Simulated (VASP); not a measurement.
# Si (P1) in VASP: notebook

Si is run at these levels: r2SCAN; tasks: single point.

All numbers are computed with VASP 6.6.1; they aren't measurements. Logs are shortened: lines on timing, memory, paths and dates and some standing lists are left out, and cuts for length are marked.

## 1. The cell of the first run

The typed cell holds 4 atoms: a = 3.832 Å, b = 3.832 Å, c = 6.342 Å, α = 90.00°, β = 90.00°, γ = 120.00°.

## 2. Single point, r2SCAN (atom 1 (Si) moved by (-0.150, -0.300) A along x and z)

The input, POSCAR:

```
Si
1.0
    3.8319083593      0.0000000000      0.0000000000
   -1.9159541797      3.3185299841      0.0000000000
    0.0000000000      0.0000000000      6.3418199252
Si
4
Direct
    0.2941883471      0.6666666667      0.0157858456
    0.6666666667      0.3333333333      0.5630908785
    0.3333333333      0.6666666667      0.4369091215
    0.6666666667      0.3333333333      0.9369091215
```

The input, INCAR.step1:

```
PREC = Accurate
ENCUT = 520
ISMEAR = 0
SIGMA = 0.05
LREAL = F
LASPH = T
NELM = 80
NBANDS = 16
GGA = PE
ALGO = Normal
EDIFF = 1E-4
LWAVE = T
LCHARG = F
```

The input, INCAR.step2:

```
PREC = Accurate
ENCUT = 520
EDIFF = 1E-6
ISMEAR = 0
SIGMA = 0.05
LREAL = F
LASPH = T
NELM = 80
ALGO = Normal
ISIF = 2
LWAVE = F
LCHARG = F
METAGGA = R2SCAN
LMIXTAU = T
NBANDS = 16
ISTART = 1
```

The input, KPOINTS:

```
Automatic mesh
0
Gamma
  12 12 4
```

Potentials or basis: VASP PAW PBE potentials, release 64 (Si).

Run with:

```console
$ cat potpaw_PBE.64/Si/POTCAR > POTCAR
$ cp INCAR.step1 INCAR
$ mpirun -np 1 vasp_std > vasp.out
$ cp INCAR.step2 INCAR
$ mpirun -np 1 vasp_std > vasp.out
```

OUTCAR:

```text
PREC = Accurate
   ENCUT = 520
   EDIFF = 1E-6
   ISMEAR = 0
   LREAL = F
   LASPH = T
   NELM = 80
   ISIF = 2
   METAGGA = R2SCAN
   ISTART = 1

 ion  position               nearest neighbor table
   1  0.294  0.667  0.016-   4 2.14   4 2.27   4 2.40   3 2.67
   2  0.667  0.333  0.563-   3 2.35   3 2.35   3 2.35   4 2.37
   3  0.333  0.667  0.437-   2 2.35   2 2.35   2 2.35   1 2.67
   4  0.667  0.333  0.937-   1 2.14   1 2.27   2 2.37   1 2.40

  LATTYP: Found a hexagonal cell.
 ALAT       =     3.8319083593
 C/A-ratio  =     1.6550030247

  Lattice vectors:

 A1 = (   3.8319083593,   0.0000000000,   0.0000000000)
 A2 = (  -1.9159541797,   3.3185299841,   0.0000000000)
 A3 = (   0.0000000000,   0.0000000000,   6.3418199252)

Analysis of symmetry for initial positions (statically):
=====================================================================
 Subroutine PRICEL returns:
 Original cell was already a primitive cell.

 Routine SETGRP: Setting up the symmetry group for a
 hexagonal supercell.

 Subroutine GETGRP returns: Found  1 space group operations
 (whereof  1 operations were pure point group operations)
 out of a pool of 24 trial point group operations.

The static configuration has the point symmetry C_1 .

Analysis of symmetry for dynamics (positions and initial velocities):
=====================================================================
 Subroutine PRICEL returns:
 Original cell was already a primitive cell.

 Routine SETGRP: Setting up the symmetry group for a
 hexagonal supercell.

 Subroutine GETGRP returns: Found  1 space group operations
 (whereof  1 operations were pure point group operations)
 out of a pool of 24 trial point group operations.

The dynamic configuration has the point symmetry C_1 .

 Subroutine INISYM returns: Found  1 space group operations
 (whereof  1 operations are pure point group operations),
 and found     1 'primitive' translations

----------------------------------------------------------------------------------------

                                     Primitive cell

  volume of cell :      80.6445

  direct lattice vectors                    reciprocal lattice vectors
     3.831908359  0.000000000  0.000000000     0.260966575  0.150669122  0.000000000
    -1.915954180  3.318529984  0.000000000     0.000000000  0.301338245  0.000000000
     0.000000000  0.000000000  6.341819925     0.000000000  0.000000000  0.157683443

  length of vectors
     3.831908359  3.831908359  6.341819925     0.301338245  0.301338245  0.157683443

  position of ions in fractional coordinates (direct lattice)
     0.294188347  0.666666667  0.015785846
     0.666666667  0.333333333  0.563090878
     0.333333333  0.666666667  0.436909122
     0.666666667  0.333333333  0.936909122

  ion indices of the primitive-cell ions
   primitive index   ion index
                 1           1
                 2           2
                 3           3
                 4           4

----------------------------------------------------------------------------------------

 KPOINTS: Automatic mesh

Automatic generation of k-mesh.
 Grid dimensions read from file:
 generate k-points for:   12   12    4

 Generating k-lattice:

  Cartesian coordinates                     Fractional coordinates (reciprocal lattice)
     0.021747215  0.012555760  0.000000000     0.083333333  0.000000000  0.000000000
     0.000000000  0.025111520  0.000000000     0.000000000  0.083333333  0.000000000
     0.000000000  0.000000000  0.039420861     0.000000000  0.000000000  0.250000000

  Length of vectors
     0.025111520  0.025111520  0.039420861

  Shift w.r.t. Gamma in fractional coordinates (k-lattice)
     0.000000000  0.000000000  0.000000000

 Subroutine IBZKPT returns following result:
 ===========================================

 Found    292 irreducible k-points:

 Following reciprocal coordinates:
            Coordinates               Weight
  0.000000  0.000000  0.000000      1.000000
  0.083333  0.000000  0.000000      2.000000
  0.000000  0.083333  0.000000      2.000000
 -0.083333  0.083333  0.000000      2.000000
  0.166667  0.000000  0.000000      2.000000
  0.000000  0.166667  0.000000      2.000000
[... 16 lines left out ...]
  0.166667  0.083333  0.000000      2.000000
 -0.083333  0.250000  0.000000      2.000000
 [... further k-points ...]
   k-points           NKPTS =    292   k-points in BZ     NKDIM =    292   number of bands    NBANDS=     16
   number of dos      NEDOS =    301   number of ions     NIONS =      4
   total plane-waves  NPLWV =  37632
   dimension x,y,z NGX =    28 NGY =   28 NGZ =   48
   dimension x,y,z NGXF=    56 NGYF=   56 NGZF=   96
   ions per type =               4
   NGX,Y,Z   is equivalent  to a cutoff of  12.15, 12.15, 12.58 a.u.
   NGXF,Y,Z  is equivalent  to a cutoff of  24.30, 24.30, 25.17 a.u.
 SYSTEM =  unknown system
   PREC   = accura    normal or accurate (medium, high low for compatibility)
   ISTART =      1    job   : 0-new  1-cont  2-samecut
   ICHARG =      0    charge: 1-file 2-atom 10-const
   ISPIN  =      1    spin polarized calculation?
   LNONCOLLINEAR =      F non collinear calculations
   LSORBIT =      F    spin-orbit coupling
   LASPH  =      T    aspherical Exc in radial PAW
   ENCUT  =  520.0 eV  38.22 Ry    6.18 a.u.   7.12  7.12 11.79*2*pi/ulx,y,z
   NELM   =     80;   NELMIN=  2; NELMDL=  0     # of ELM steps
   EDIFF  = 0.1E-05   stopping-criterion for ELM
   LREAL  =      F    real-space projection
   EDIFFG = 0.1E-04   stopping-criterion for IOM
   NSW    =      0    number of steps for IOM
   IBRION =     -1    ionic relax: 0-MD 1-quasi-New 2-CG
   NFREE  =      0    steps in history (QN), initial steepest desc. (CG)
   ISIF   =      2    stress and relaxation
   ISYM   =      2    0-nonsym 1-usesym 2-fastsym
   POTIM  = 0.5000    time-step for ionic-motion
   TEBEG  =    0.0;   TEEND  =   0.0 temperature during run
   PSTRESS=    0.0 pullay stress
   NELECT =      16.0000    total number of electrons
   NUPDOWN=      -1.0000    fix difference up-down
   EMIN   =  10.00;   EMAX   =-10.00  energy-range for DOS
   EFERMI =   0.00;   METHOD = LEGACY
   ISMEAR =     0;   SIGMA  =   0.05  broadening in eV -4-tet -1-fermi 0-gaus
   EFERMI_NEDOS =   21; number of points for ismear=-14 and -15
   IALGO  =     38    algorithm
   IMIX   =      4    mixing-type and parameters
     AMIX     =   0.40;   BMIX     =  1.00
     AMIX_MAG =   1.60;   BMIX_MAG =  1.00
  volume/ion in A,a.u.               =      20.16       136.05
  Fermi-wavevector in a.u.,A,eV,Ry     =   0.954824  1.804355 12.404275  0.911688
  Thomas-Fermi vector in A             =   2.083606
   LORBIT       =      0    0 simple, 1 ext, 2 COOP (PROOUT), +10 PAW based schemes
   METAGGA = R2SCAN    functional components
   LHFCALC =     F    Hartree Fock is set to
   AEXX    =    0.0000 exact exchange contribution
   IVDW    =     0    specifies the selected vdW correction
   LEPSILON=     F    determine dielectric tensor
   LRPA    =     F    only Hartree local field effects (RPA)
 non-spin polarized calculation
 Gauss-broadening in eV      SIGMA  =   0.05
  energy-cutoff  :      520.00
  volume of cell :       80.64
 maximum number of plane-waves:      2208
   NGX = 15   NGY = 15   NGZ = 23

 number of electron      16.0000000 magnetization

 Free energy of the ion-electron system (eV)
  ---------------------------------------------------
  ext. energy  EPLUGINS =         0.00000000
  ---------------------------------------------------
  free energy    TOTEN  =       -34.32464771 eV

  energy without entropy =      -34.32421268  energy(sigma->0) =      -34.32443020

 E-fermi :   6.2231     XC(G=0):  -9.8269

 val. band max:        6.2082108425   @ k =   0.5000   0.5000   0.2500
 cond. band min:       6.2418202013   @ k =   0.0833   0.0000   0.0000
 fundamental gap:      0.0336093588
 Fermi energy:         6.2231249007

 k-point     1 :       0.0000    0.0000    0.0000
  band No.  band energies     occupation
      1      -7.0158      2.00000
      2      -4.6473      2.00000
      3      -1.0537      2.00000
      4       3.4507      2.00000
      5       4.3636      2.00000
      6       5.5801      2.00000
[... 8 lines left out ...]
     15      10.3979      0.00000
     16      12.2307      0.00000

 k-point     2 :       0.0833    0.0000    0.0000
  band No.  band energies     occupation
      1      -6.9283      2.00000
      2      -4.5599      2.00000
      3      -1.0021      2.00000
      4       2.8756      2.00000
      5       4.1197      2.00000
      6       4.9747      2.00000
[... 8 lines left out ...]
     15      10.6965      0.00000
     16      11.7321      0.00000

 k-point     3 :       0.0000    0.0833    0.0000
  band No.  band energies     occupation
      1      -6.9301      2.00000
      2      -4.5607      2.00000
      3      -1.0016      2.00000
      4       2.9966      2.00000
      5       3.9602      2.00000
      6       5.0856      2.00000
[... 8 lines left out ...]
     15      10.7165      0.00000
     16      11.7861      0.00000

 k-point     4 :      -0.0833    0.0833    0.0000
  band No.  band energies     occupation
      1      -6.9320      2.00000
      2      -4.5617      2.00000
      3      -1.0007      2.00000
      4       3.2489      2.00000
      5       3.6666      2.00000
      6       5.2107      2.00000
[... 8 lines left out ...]
     15      10.7007      0.00000
     16      11.9567      0.00000

 k-point     5 :       0.1667    0.0000    0.0000
  band No.  band energies     occupation
      1      -6.6674      2.00000
      2      -4.2996      2.00000
      3      -0.8876      2.00000
      4       1.7515      2.00000
      5       3.5963      2.00000
      6       3.8129      2.00000
[... 8 lines left out ...]
     15      11.0166      0.00000
     16      12.0932      0.00000

 k-point     6 :       0.0000    0.1667    0.0000
  band No.  band energies     occupation
      1      -6.6751      2.00000
      2      -4.3028      2.00000
      3      -0.8811      2.00000
      4       1.9194      2.00000
      5       3.3785      2.00000
      6       3.9467      2.00000
[... 8 lines left out ...]
     15      11.2224      0.00000
     16      12.0566      0.00000

 k-point     7 :      -0.1667    0.1667    0.0000
  band No.  band energies     occupation
      1      -6.6836      2.00000
      2      -4.3075      2.00000
      3      -0.8722      2.00000
      4       2.2254      2.00000
      5       3.0783      2.00000
      6       3.9785      2.00000
[... 8 lines left out ...]
     15      11.3521      0.00000
     16      12.0191      0.00000

 k-point     8 :       0.2500   -0.0000    0.0000
  band No.  band energies     occupation
      1      -6.2381      2.00000
      2      -3.8728      2.00000
      3      -0.9503      2.00000
      4       0.8208      2.00000
      5       2.4094      2.00000
      6       3.2144      2.00000
[... 8 lines left out ...]
     15      11.6814      0.00000
     16      12.8205      0.00000

 k-point     9 :       0.0000    0.2500    0.0000
  band No.  band energies     occupation
      1      -6.2588      2.00000
      2      -3.8807      2.00000
      3      -0.8986      2.00000
      4       0.9485      2.00000
      5       2.4241      2.00000
      6       3.1250      2.00000
[... 8 lines left out ...]
     15      11.9163      0.00000
     16      12.8504      0.00000
[... 172 lines left out ...]
 k-point    19 :       0.5000    0.5000    0.0000
  band No.  band energies     occupation
      1      -4.8901      2.00000
      2      -2.5657      2.00000
      3      -2.3539      2.00000
      4      -0.2711      2.00000
      5       1.3024      2.00000
      6       2.1667      2.00000
[... 8 lines left out ...]
     15      13.5231      0.00000
     16      14.2859      0.00000

 k-point    20 :       0.0833    0.0833    0.0000
  band No.  band energies     occupation
      1      -6.7541      2.00000
      2      -4.3858      2.00000
      3      -0.9177      2.00000
      4       2.0741      2.00000
      5       3.7270      2.00000
      6       4.1463      2.00000
[... 8 lines left out ...]
     15      11.2336      0.00000
     16      11.4995      0.00000

 k-point    21 :      -0.0833    0.1667    0.0000
  band No.  band energies     occupation
      1      -6.7654      2.00000
      2      -4.3913      2.00000
      3      -0.9091      2.00000
      4       2.6065      2.00000
      5       3.0947      2.00000
      6       4.3897      2.00000
[... 8 lines left out ...]
     15      11.4567      0.00000
     16      11.6693      0.00000

 k-point    22 :      -0.1667    0.0833    0.0000
  band No.  band energies     occupation
      1      -6.7601      2.00000
      2      -4.3891      2.00000
      3      -0.9123      2.00000
      4       2.2991      2.00000
      5       3.4279      2.00000
      6       4.2732      2.00000
[... 8 lines left out ...]
     15      11.3154      0.00000
     16      11.5846      0.00000

 k-point    23 :       0.1667    0.0833    0.0000
  band No.  band energies     occupation
      1      -6.4072      2.00000
      2      -4.0407      2.00000
      3      -0.8712      2.00000
      4       1.1146      2.00000
      5       2.9503      2.00000
      6       3.1745      2.00000
[... 8 lines left out ...]
     15      11.0942      0.00000
     16      11.7412      0.00000

 k-point    24 :      -0.0833    0.2500    0.0000
  band No.  band energies     occupation
      1      -6.4333      2.00000
      2      -4.0528      2.00000
      3      -0.8195      2.00000
      4       1.4697      2.00000
      5       2.6647      2.00000
      6       3.2074      2.00000
[... 8 lines left out ...]
     15      11.4181      0.00000
     16      12.0383      0.00000

 [... further k-points ...]
[... 5 lines left out ...]
  --------------------------------------------------------------------------------------
  -------------------------------------------------------------------------------------
  Total        2.2835173      2.0680429     -1.5738312      2.1898159      0.1927285      0.7320630
  in kB       45.3670070     41.0861417    -31.2675581     43.5054263      3.8289688     14.5440134
  external PRESSURE =      18.3951969 kB  Pullay stress =       0.0000000 kB

 VOLUME and BASIS-vectors are now :
 -----------------------------------------------------------------------------
  energy-cutoff  :      520.00
  volume of cell :       80.64
      direct lattice vectors                 reciprocal lattice vectors
     3.831908359  0.000000000  0.000000000     0.260966575  0.150669122  0.000000000
    -1.915954180  3.318529984  0.000000000     0.000000000  0.301338245  0.000000000
     0.000000000  0.000000000  6.341819925     0.000000000  0.000000000  0.157683443

 POSITION                                       TOTAL-FORCE (eV/Angst)
 -----------------------------------------------------------------------------------
     -0.15000      2.21235      0.10011         2.822568      0.463382      3.033019
      1.91595      1.10618      3.57102         0.020181      0.005085     -0.504371
     -0.00000      2.21235      2.77080        -0.137704     -0.003464     -1.152181
      1.91595      1.10618      5.94171        -2.705046     -0.465003     -1.376468
 -----------------------------------------------------------------------------------
    total drift:                               -0.000043     -0.000008     -0.000446

  FREE ENERGIE OF THE ION-ELECTRON SYSTEM (eV)
  ---------------------------------------------------
  free  energy   TOTEN  =       -34.3246477120 eV

  energy  without entropy=      -34.3242126824  energy(sigma->0) =      -34.32443020
```

Wall time 17 min (1 thread of Oxide Virtual Turin-like, shared host); peak memory 0.35 GiB.

What came out:

```
Free energy            : -34.3246 eV
Pressure               : 1.8 GPa
Largest force          : 4.169 eV/Å
Band gap on the k mesh : zero (bands 8 and 9 overlap by 0.26 eV)
```

Forces in eV/Å, atoms in the order of the input:
```
Si   2.823  0.463  3.033
Si   0.020  0.005 -0.504
Si  -0.138 -0.003 -1.152
Si  -2.705 -0.465 -1.376
```

Stress tensor (GPa, compression positive):
```
 4.54  4.35  1.45
 4.35  4.11  0.38
 1.45  0.38 -3.13
```

Caveat: the cell differs from its parent crystal (atom 1 (Si) moved by (-0.150, -0.300) A along x and z); the stress differs along the axes, from -3 to 5 GPa; semilocal functionals underestimate gaps, and a narrow one can read as zero; the PAW data sets were made with another functional, which shifts forces and pressure a little.

## 3. Single point, r2SCAN (atom 1 (Si) moved by (-0.150, +0.000) A along x and z)

Changes to POSCAR since step 2:

```diff
@@ -8,3 +8,3 @@
 Direct
-    0.2941883471      0.6666666667      0.0157858456
+    0.2941883471      0.6666666667      0.0630908785
     0.6666666667      0.3333333333      0.5630908785
```

The input, INCAR.step1:

```
SYSTEM = Si
ALGO = Normal
EDIFF = 1E-4
ENCUT = 520
GGA = PE
ISMEAR = 0
LASPH = .True.
LCHARG = .False.
LREAL = .False.
LWAVE = .True.
NBANDS = 16
NELM = 100
PREC = Accurate
SIGMA = 0.05
```

The input, INCAR.step2:

```
SYSTEM = Si
ALGO = Normal
EDIFF = 1E-6
ENCUT = 520
ISIF = 2
ISMEAR = 0
ISTART = 1
LASPH = .True.
LCHARG = .True.
LELF = .True.
LMIXTAU = .True.
LREAL = .False.
LVHAR = .True.
LWAVE = .False.
METAGGA = R2SCAN
NBANDS = 16
NELM = 100
PREC = Accurate
SIGMA = 0.05
```

The input, KPOINTS:

```
k-points
0
Gamma
  12 12 4
  0 0 0
```

Potentials or basis: VASP PAW PBE potentials, release 64 (Si).

Run with:

```console
$ cat potpaw_PBE.64/Si/POTCAR > POTCAR
$ cp INCAR.step1 INCAR
$ mpirun -np 1 vasp_std > vasp.out
$ cp INCAR.step2 INCAR
$ mpirun -np 1 vasp_std > vasp.out
```

Run time: 16 min. Hardware: 1 thread of Oxide Virtual Turin-like, shared host; peak memory 0.35 GiB.

The run converged. Its results:

```
Free energy            : -34.8989 eV
Pressure               : 0.2 GPa
Largest force          : 2.052 eV/Å
Band gap on the k mesh : 0.10 eV (least direct gap 0.97 eV)
```

Forces on the atoms (eV/Å):
```
Si   2.014  0.315  0.235
Si   0.026  0.003  0.001
Si  -0.122 -0.005 -0.029
Si  -1.917 -0.313 -0.208
```

Stress tensor (GPa, compression positive):
```
 0.56  2.39  1.96
 2.39  0.18  0.41
 1.96  0.41 -0.17
```

Levels at points of the mesh, in eV from the valence-band top:
```
           k point  band 5  band 6  band 7  band 8  band 9  band 10  band 11  band 12
(0.00, 0.00, 0.00)   -1.77   -0.87   -0.55    0.00    0.97     1.50     1.98     2.17
(0.50, 0.00, 0.00)   -5.15   -3.67   -3.51   -1.79    0.33     2.37     2.99     3.05
(0.00, 0.50, 0.00)   -5.26   -3.61   -3.45   -1.88    0.18     2.17     2.86     2.98
(0.50, 0.50, 0.00)   -5.33   -3.71   -3.31   -2.03    0.10     2.11     2.62     2.95
(0.00, 0.00, 0.50)   -1.85   -1.37   -1.36   -0.81    1.70     1.77     2.28     2.82
(0.50, 0.00, 0.50)   -3.00   -2.96   -2.90   -2.66    0.65     0.80     1.38     1.68
(0.00, 0.50, 0.50)   -3.22   -3.03   -2.88   -2.62    0.70     0.76     1.45     1.52
(0.50, 0.50, 0.50)   -3.25   -3.04   -2.96   -2.90    0.67     0.82     1.36     1.68
```

Caveat: the cell differs from its parent crystal (atom 1 (Si) moved by (-0.150, +0.000) A along x and z); the PAW data sets were made with another functional, which shifts forces and pressure a little. A k mesh can miss the band edges.

The gap in the log of VASP goes by the Fermi energy; the results here count the filled bands.